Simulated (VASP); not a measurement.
# VN2 (I4/mcm) in VASP: further runs

The runs below take VN2 through single point, with PBE.

Program: VASP 6.6.1. These are calculated values, not measurements. Logs are shortened: lines on timing, memory, paths and dates and some standing lists are left out, and cuts for length are marked.

## (1) The cell of the first run

The structure is tetragonal, space group I4/mcm (No. 140). The conventional cell has a = 4.091 Å, b = 4.091 Å, c = 4.720 Å, α = 90.00°, β = 90.00°, γ = 90.00°. Within 2.7 Å of V (site symmetry 422) lie 8 N at 2.03 Å and 2 V at 2.36 Å. Within 1.8 Å of N (site symmetry m2m) lie 1 N at 1.31 Å.

## (2) Single point, PBE (strain -0.050 along x and y, -0.050 along z)

INCAR

```
  ALGO = Normal
  EDIFF = 1E-6
  ENCUT = 520
  GGA = PE
  ISIF = 2
  ISMEAR = 0
  LASPH = T
  LCHARG = F
  LREAL = F
  LWAVE = F
  NBANDS = 32
  NELM = 100
  PREC = Accurate
  SIGMA = 0.15
```

KPOINTS

```
k-points
0
Gamma
  16 16 16
```

POSCAR

```
VN2
1.0
   -2.0456815399      2.0456815399      2.3600290217
    2.0456815399     -2.0456815399      2.3600290217
    2.0456815399      2.0456815399     -2.3600290217
V N
2 4
Direct
    0.2500000000      0.2500000000      0.0000000000
    0.7500000000      0.7500000000      0.0000000000
    0.1135731475      0.6135731475      0.7271462950
    0.6135731475      0.8864268525      0.5000000000
    0.8864268525      0.3864268525      0.2728537050
    0.3864268525      0.1135731475      0.5000000000
```

Potentials or basis: VASP PAW PBE potentials, release 64 (V_sv, N).

Command:

```sh
> cat potpaw_PBE.64/V_sv/POTCAR potpaw_PBE.64/N/POTCAR > POTCAR
> mpirun -np 1 vasp_std > vasp.out
```

OUTCAR:

```text
EDIFF = 1E-6
   ENCUT = 520
   GGA = PE
   ISIF = 2
   ISMEAR = 0
   LASPH = T
   LREAL = F
   NELM = 100
   PREC = Accurate

 ion  position               nearest neighbor table
   1  0.250  0.250  0.000-   5 2.03   3 2.03   5 2.03   6 2.03   6 2.03   3 2.03   4 2.03   4 2.03
                             2 2.36   2 2.36   2 2.89   2 2.89   2 2.89   2 2.89
   2  0.750  0.750  0.000-   5 2.03   3 2.03   4 2.03   5 2.03   4 2.03   3 2.03   6 2.03   6 2.03
                             1 2.36   1 2.36   1 2.89   1 2.89   1 2.89   1 2.89
   3  0.114  0.614  0.727-   5 1.31   1 2.03   1 2.03   2 2.03   2 2.03
   4  0.614  0.886  0.500-   6 1.31   2 2.03   2 2.03   1 2.03   1 2.03
   5  0.886  0.386  0.273-   3 1.31   2 2.03   1 2.03   2 2.03   1 2.03
   6  0.386  0.114  0.500-   4 1.31   1 2.03   1 2.03   2 2.03   2 2.03

  LATTYP: Found a body centered tetragonal cell.
 ALAT       =     4.0913630798
 C/A-ratio  =     1.1536639382

  Lattice vectors:

 A1 = (  -2.0456815399,   2.0456815399,   2.3600290217)
 A2 = (   2.0456815399,  -2.0456815399,   2.3600290217)
 A3 = (   2.0456815399,   2.0456815399,  -2.3600290217)

Analysis of symmetry for initial positions (statically):
=====================================================================
 Subroutine PRICEL returns:
 Original cell was already a primitive cell.

 Routine SETGRP: Setting up the symmetry group for a
 body centered tetragonal supercell.

 Subroutine GETGRP returns: Found 16 space group operations
 (whereof  8 operations were pure point group operations)
 out of a pool of 16 trial point group operations.

The static configuration has the point symmetry C_4h.
 The point group associated with its full space group is D_4h.

Analysis of symmetry for dynamics (positions and initial velocities):
=====================================================================
 Subroutine PRICEL returns:
 Original cell was already a primitive cell.

 Routine SETGRP: Setting up the symmetry group for a
 body centered tetragonal supercell.

 Subroutine GETGRP returns: Found 16 space group operations
 (whereof  8 operations were pure point group operations)
 out of a pool of 16 trial point group operations.

The dynamic configuration has the point symmetry C_4h.
 The point group associated with its full space group is D_4h.

 Subroutine INISYM returns: Found 16 space group operations
 (whereof  8 operations are pure point group operations),
 and found     1 'primitive' translations

----------------------------------------------------------------------------------------

                                     Primitive cell

  volume of cell :      39.5051

  direct lattice vectors                    reciprocal lattice vectors
    -2.045681540  2.045681540  2.360029022     0.000000000  0.244417320  0.211861801
     2.045681540 -2.045681540  2.360029022     0.244417320  0.000000000  0.211861801
     2.045681540  2.045681540 -2.360029022     0.244417320  0.244417320  0.000000000

  length of vectors
     3.733545622  3.733545622  3.733545622     0.323458265  0.323458265  0.345658289

  position of ions in fractional coordinates (direct lattice)
     0.250000000  0.250000000  0.000000000
     0.750000000  0.750000000  0.000000000
     0.113573147  0.613573147  0.727146295
     0.613573147  0.886426853  0.500000000
     0.886426853  0.386426853  0.272853705
     0.386426853  0.113573147  0.500000000

  ion indices of the primitive-cell ions
   primitive index   ion index
                 1           1
                 2           2
                 3           3
                 4           4
                 5           5
                 6           6

----------------------------------------------------------------------------------------

 KPOINTS: k-points

Automatic generation of k-mesh.
 Grid dimensions read from file:
 generate k-points for:   16   16   16

 Generating k-lattice:

  Cartesian coordinates                     Fractional coordinates (reciprocal lattice)
     0.000000000  0.015276083  0.013241363     0.062500000 -0.000000000  0.000000000
     0.015276083  0.000000000  0.013241363    -0.000000000  0.062500000  0.000000000
     0.015276083  0.015276083  0.000000000     0.000000000  0.000000000  0.062500000

  Length of vectors
     0.020216142  0.020216142  0.021603643

  Shift w.r.t. Gamma in fractional coordinates (k-lattice)
     0.000000000  0.000000000  0.000000000

 Subroutine IBZKPT returns following result:
 ===========================================

 Found    349 irreducible k-points:

 Following reciprocal coordinates:
            Coordinates               Weight
  0.000000  0.000000  0.000000      1.000000
  0.062500  0.000000  0.000000      8.000000
  0.125000  0.000000  0.000000      8.000000
  0.187500  0.000000  0.000000      8.000000
  0.250000  0.000000  0.000000      8.000000
  0.312500  0.000000 -0.000000      8.000000
[... 16 lines left out ...]
 -0.125000  0.062500  0.000000     16.000000
 -0.062500  0.062500  0.000000      4.000000
 [... further k-points ...]
   k-points           NKPTS =    349   k-points in BZ     NKDIM =    349   number of bands    NBANDS=     32
   number of dos      NEDOS =    301   number of ions     NIONS =      6
   total plane-waves  NPLWV =  21952
   dimension x,y,z NGX =    28 NGY =   28 NGZ =   28
   dimension x,y,z NGXF=    56 NGYF=   56 NGZF=   56
   ions per type =               2   4
   NGX,Y,Z   is equivalent  to a cutoff of  12.47, 12.47, 12.47 a.u.
   NGXF,Y,Z  is equivalent  to a cutoff of  24.94, 24.94, 24.94 a.u.
 SYSTEM =  unknown system
   PREC   = accura    normal or accurate (medium, high low for compatibility)
   ISTART =      0    job   : 0-new  1-cont  2-samecut
   ICHARG =      2    charge: 1-file 2-atom 10-const
   ISPIN  =      1    spin polarized calculation?
   LNONCOLLINEAR =      F non collinear calculations
   LSORBIT =      F    spin-orbit coupling
   LASPH  =      T    aspherical Exc in radial PAW
   ENCUT  =  520.0 eV  38.22 Ry    6.18 a.u.   6.94  6.94  6.94*2*pi/ulx,y,z
   NELM   =    100;   NELMIN=  2; NELMDL= -5     # of ELM steps
   EDIFF  = 0.1E-05   stopping-criterion for ELM
   LREAL  =      F    real-space projection
   EDIFFG = 0.1E-04   stopping-criterion for IOM
   NSW    =      0    number of steps for IOM
   IBRION =     -1    ionic relax: 0-MD 1-quasi-New 2-CG
   NFREE  =      0    steps in history (QN), initial steepest desc. (CG)
   ISIF   =      2    stress and relaxation
   ISYM   =      2    0-nonsym 1-usesym 2-fastsym
   POTIM  = 0.5000    time-step for ionic-motion
   TEBEG  =    0.0;   TEEND  =   0.0 temperature during run
   PSTRESS=    0.0 pullay stress
   NELECT =      46.0000    total number of electrons
   NUPDOWN=      -1.0000    fix difference up-down
   EMIN   =  10.00;   EMAX   =-10.00  energy-range for DOS
   EFERMI =   0.00;   METHOD = LEGACY
   ISMEAR =     0;   SIGMA  =   0.15  broadening in eV -4-tet -1-fermi 0-gaus
   EFERMI_NEDOS =   21; number of points for ismear=-14 and -15
   IALGO  =     38    algorithm
   IMIX   =      4    mixing-type and parameters
     AMIX     =   0.40;   BMIX     =  1.00
     AMIX_MAG =   1.60;   BMIX_MAG =  1.00
  volume/ion in A,a.u.               =       6.58        44.43
  Fermi-wavevector in a.u.,A,eV,Ry     =   1.722303  3.254681 40.359354  2.966329
  Thomas-Fermi vector in A             =   2.798393
   LORBIT       =      0    0 simple, 1 ext, 2 COOP (PROOUT), +10 PAW based schemes
   GGA     = PE    functional components
   LHFCALC =     F    Hartree Fock is set to
   AEXX    =    0.0000 exact exchange contribution
   IVDW    =     0    specifies the selected vdW correction
   LEPSILON=     F    determine dielectric tensor
   LRPA    =     F    only Hartree local field effects (RPA)
 non-spin polarized calculation
 Gauss-broadening in eV      SIGMA  =   0.15
  energy-cutoff  :      520.00
  volume of cell :       39.51
 maximum number of plane-waves:      1094
   NGX = 13   NGY = 13   NGZ = 13

 number of electron      46.0000011 magnetization

 Free energy of the ion-electron system (eV)
  ---------------------------------------------------
  ext. energy  EPLUGINS =         0.00000000
  ---------------------------------------------------
  free energy    TOTEN  =       -52.04446927 eV

  energy without entropy =      -52.02545109  energy(sigma->0) =      -52.03496018

 E-fermi :  14.1267     XC(G=0): -14.5804

 val. band max:       14.1240424745   @ k =   0.4375   0.0625   0.0625
 cond. band min:      14.1334790493   @ k =  -0.3125   0.3750   0.2500
 fundamental gap:      0.0094365748
 Fermi energy:        14.1266705304

 k-point     1 :       0.0000    0.0000    0.0000
  band No.  band energies     occupation
      1     -51.5767      2.00000
      2     -51.2754      2.00000
      3     -25.9524      2.00000
      4     -25.4392      2.00000
      5     -25.4392      2.00000
      6     -25.4214      2.00000
[... 24 lines left out ...]
     31      17.0277      0.00000
     32      19.5198      0.00000

 k-point     2 :       0.0625    0.0000    0.0000
  band No.  band energies     occupation
      1     -51.5737      2.00000
      2     -51.2783      2.00000
      3     -25.9408      2.00000
      4     -25.4401      2.00000
      5     -25.4397      2.00000
      6     -25.4232      2.00000
[... 24 lines left out ...]
     31      17.1234      0.00000
     32      19.4431      0.00000
[... 733 lines left out ...]
     31      17.3189      0.00000
     32      19.2373      0.00000

 k-point    24 :      -0.0625    0.0625    0.0000
  band No.  band energies     occupation
      1     -51.5755      2.00000
      2     -51.2764      2.00000
      3     -25.9551      2.00000
      4     -25.4409      2.00000
      5     -25.4356      2.00000
      6     -25.4298      2.00000
[... 24 lines left out ...]
     31      17.1382      0.00000
     32      19.4124      0.00000

 [... further k-points ...]

------------------------ aborting loop because EDIFF is reached ----------------------------------------

  FORCE on cell =-STRESS in cart. coord.  units (eV):
  Direction    XX          YY          ZZ          XY          YZ          ZX
  --------------------------------------------------------------------------------------
  -------------------------------------------------------------------------------------
  Total       18.5737868     18.5737868     16.0828532      0.0000000      0.0000000      0.0000000
  in kB      753.2821086    753.2821086    652.2593202      0.0000000      0.0000000      0.0000000
  external PRESSURE =     719.6078458 kB  Pullay stress =       0.0000000 kB

 VOLUME and BASIS-vectors are now :
 -----------------------------------------------------------------------------
  energy-cutoff  :      520.00
  volume of cell :       39.51
      direct lattice vectors                 reciprocal lattice vectors
    -2.045681540  2.045681540  2.360029022     0.000000000  0.244417320  0.211861801
     2.045681540 -2.045681540  2.360029022     0.244417320  0.000000000  0.211861801
     2.045681540  2.045681540 -2.360029022     0.244417320  0.244417320  0.000000000

 POSITION                                       TOTAL-FORCE (eV/Angst)
 -----------------------------------------------------------------------------------
      0.00000      0.00000      1.18001        -0.000000      0.000000     -0.000000
      0.00000      0.00000      3.54004        -0.000000      0.000000     -0.000000
      2.51035      0.46467      0.00000         1.047785      1.047785      0.000000
      1.58101      0.46467      2.36003        -1.047785      1.047785     -0.000000
     -0.46467      1.58101      2.36003        -1.047785     -1.047785      0.000000
      0.46467      1.58101      0.00000         1.047785     -1.047785     -0.000000
 -----------------------------------------------------------------------------------
    total drift:                               -0.000000     -0.000000      0.000000

  FREE ENERGIE OF THE ION-ELECTRON SYSTEM (eV)
  ---------------------------------------------------
  free  energy   TOTEN  =       -52.0444692698 eV

  energy  without entropy=      -52.0254510926  energy(sigma->0) =      -52.03496018
```

Wall time 6.8 min (1 thread of Intel Xeon Platinum 8259CL at 2.50GHz (Skylake/Cascade Lake), shared host); peak memory 0.43 GiB.

Results:

```yaml
Free_energy: -52.0445 eV
Pressure: 72.0 GPa
Largest_force: 1.482 eV/Å
Band_gap_on_the_k_mesh: zero (band 23 reaches 14.34 eV, above the bottom of band 24 at 13.90 eV)
```

Forces on the atoms (eV/Å):
```
V    0.000  0.000  0.000
V    0.000  0.000  0.000
N    1.048  1.048  0.000
N   -1.048  1.048  0.000
N   -1.048 -1.048  0.000
N    1.048 -1.048  0.000
```

Caveat: the cell differs from its parent crystal (strain -0.050 along x and y, -0.050 along z); the run has no spin polarisation; forces of over 1 eV/Å act on the atoms, so gaps and moduli don't describe the material at rest.

(Continued in part 2 of 2.)
